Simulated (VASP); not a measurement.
Lu, 2 atoms in the cell. Symmetry: P6_3/mmc, No. 194, hexagonal system. Conventional cell: a = 3.445 Å, b = 3.445 Å, c = 5.346 Å, α = 90.00°, β = 90.00°, γ = 120.00°. Lu (site symmetry -6m2) has 12 Lu at 3.33 to 3.44 Å within 4.4 Å. 

```yaml
Program: VASP 6.6.1
Task: single point
Functional: PBEsol
Potentials_or_basis: VASP PAW PBE potentials, release 64 (Lu)
Cutoff: 520 eV
k_mesh: 13 × 13 × 8
Occupations: fermi-dirac, width 0.05 eV
Spin: no spin polarisation
Dipole_correction: no
Further_INCAR_settings: ALGO = Normal; EDIFF = 1e-07; NBANDS = 32
```

Potentials or basis: VASP PAW PBE potentials, release 64 (Lu).

Command:

```sh
$ cat potpaw_PBE.64/Lu/POTCAR > POTCAR
$ mpirun -np 1 vasp_std > vasp.out
```

Hardware: 1 thread of Oxide Virtual Turin-like Processor (shared host).

**Question.** How long does it take, and how much memory?

**Answer.** It took 4.6 min on 1 thread of Oxide Virtual Turin-like Processor (shared host), peak memory 0.25 GiB. Counts: scf iterations 13, k points 105.
